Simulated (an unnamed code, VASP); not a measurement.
Two plane-wave programs on HClF2

File INCAR:

```
ALGO     = Normal         # electronic algorithm
EDIFF    = 1E-7           # SCF threshold, eV
ENCUT    = 520            # plane-wave cutoff, eV
GGA      = PE             # functional
ISIF     = 2              # what is computed and relaxed
ISMEAR   = 0              # smearing method
IVDW     = 12             # dispersion correction
LASPH    = True           # aspherical terms in the spheres
LCHARG   = False          # write CHGCAR
LREAL    = False          # projectors in reciprocal space
LWAVE    = False          # write WAVECAR
NBANDS   = 19             # bands
NELM     = 80             # most SCF steps
PREC     = Accurate       # precision mode
SIGMA    = 0.1            # smearing width, eV
```

The input KPOINTS:

```
k-points
0
Gamma
  6 6 4
```

Contents of POSCAR:

```
HClF2
1.0
    3.6285924600      0.0000000000      0.0000000000
   -1.8142962300      3.1424532500      0.0000000000
    0.0000000000      0.0000000000      6.2142998300
H Cl F
1 1 2
Direct
    0.0000000000      0.0000000000      0.5000000000
    0.0000000000      0.0000000000      0.0000000000
    0.0000000000      0.0000000000      0.2762381000
    0.0000000000      0.0000000000      0.7237619000
```

Input for the unnamed code:

```yaml
crystal:
  lattice:
    - [3.62859246, 0.0, 0.0]
    - [-1.81429623, 3.14245325, 0.0]
    - [0.0, 0.0, 6.21429983]
  atoms:
    - { symbol: H, position: [0.0, 0.0, 0.5] }
    - { symbol: Cl, position: [0.0, 0.0, 0.0] }
    - { symbol: F, position: [0.0, 0.0, 0.2762381] }
    - { symbol: F, position: [0.0, 0.0, 0.7237619] }
basis:
  ecutwfc: 420
kpoints:
  mp_grid: { grid: [6, 6, 4] }
hamiltonian:
  xc: pbe
  dispersion: d3bj
scf:
  occupations: { method: gaussian, width: 0.1 }
  lower_state_search: "off"
output:
  forces: true
  stress: true
  eigenvalues: true
```

Alike in both runs: task single point; functional PBE; dispersion D3(BJ); k mesh 6 × 6 × 4; occupations gaussian, width 0.1 eV; no spin polarisation.

|  | VASP | unnamed code |
| --- | --- | --- |
| version | VASP 6.6.1 | unnamed code |
| potentials or method | VASP PAW PBE potentials, release 64 (H, Cl, F) | scalar-relativistic, plane waves, PAW |
| plane-wave cutoff (eV) | 520 | 420 |
| valence electrons in the cell | 22 | 22 |

```tsv
	VASP	unnamed code	unnamed code less VASP
gap on the k mesh at the Fermi level (eV)	0.79	0.77	-0.022
least direct gap on the mesh (eV)	0.79	0.77	-0.022
pressure (GPa)	3.1	3.5	+0.38
traceless stress, the component that is largest in VASP (GPa)	5.51	5.73	+0.222
rms of the force components (eV/Å)	2.517	2.529	+0.0126
```

Atom by atom the forces differ by 0.013 eV/Å (rms over components).

Cost of the runs:

|  | unnamed code | VASP |
| --- | --- | --- |
| wall time | 1.2 s | not given |
| run on | 1 thread | 1 core |
| processor | Arm Neoverse V2 | Intel Xeon 6975P-C (Granite Rapids) |
| launch command | `dft run input.yaml --threads 1 --pin off --max-ram 2560MiB --backend cpu --events-out ev --progress --plain --runs-dir out` | `mpirun -np 1 vasp_std > vasp.out` |

Each run was timed once on a shared host, so it is rough. A run may also have computed things that aren't shown. The unnamed code was a development build. These times show the scale of the cost.
